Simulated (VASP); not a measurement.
Set up this calculation in VASP 6.6.1, as the native input.

```
Task                   : single point
Functional             : PBE
Potentials or basis    : VASP PAW PBE potentials, release 64 (Mg_sv, N, Cl)
Cutoff                 : 840 eV
k mesh                 : 12 × 12 × 12
Occupations            : gaussian, width 0.05 eV
Spin                   : no spin polarisation
Dipole correction      : no
Further INCAR settings : ALGO = Normal; EDIFF = 1e-06; NBANDS = 24
```

The structure of Mg2NCl lies in POSCAR:

```
Mg2NCl
1.0
    1.5627471177      0.9022524691      6.7788211651
   -1.5627471177      0.9022524691      6.7788211651
    0.0000000000     -1.8045049382      6.7788211650
Mg N Cl
2 1 1
Direct
    0.2228150000      0.2228150000      0.2228150000
    0.7771850000      0.7771850000      0.7771850000
    0.5000000000      0.5000000000      0.5000000000
    0.0000000000      0.0000000000      0.0000000000
```

This cell differs from its parent crystal: ratio of the length along z to the lengths across it x 1.2, volume and fractional coordinates fixed.

These files were run (other wordings do the same):

INCAR

```
SYSTEM = Mg2NCl
  PREC = Accurate
  ENCUT = 840
  EDIFF = 1E-6
  ISMEAR = 0
  SIGMA = 0.05
  LREAL = .FALSE.
  LASPH = .TRUE.
  NELM = 120
  ALGO = Normal
  ISIF = 2
  LWAVE = .FALSE.
  LCHARG = .FALSE.
  GGA = PE
  NBANDS = 24
  GGA_COMPAT = .FALSE.
```

KPOINTS

```
Automatic mesh
0
G
  12 12 12
  0 0 0
```

Potentials or basis: VASP PAW PBE potentials, release 64 (Mg_sv, N, Cl).

Run with:

```console
$ cat potpaw_PBE.64/Mg_sv/POTCAR potpaw_PBE.64/N/POTCAR potpaw_PBE.64/Cl/POTCAR > POTCAR
$ mpirun -np 1 vasp_std > vasp.out
```

It gave:

```
Pressure               : 2.7 GPa
Largest force          : 0.783 eV/Å
Band gap on the k mesh : 0.44 eV
```

Caveat: the stress differs along the axes, from -20 to 14 GPa; semilocal functionals underestimate gaps, and a narrow one can read as zero.

It took 47 min on 1 thread of Intel(R) Xeon(R) Platinum 8375C CPU @ 2.90GHz (Ice Lake), on a shared host, peak memory 1 GiB.
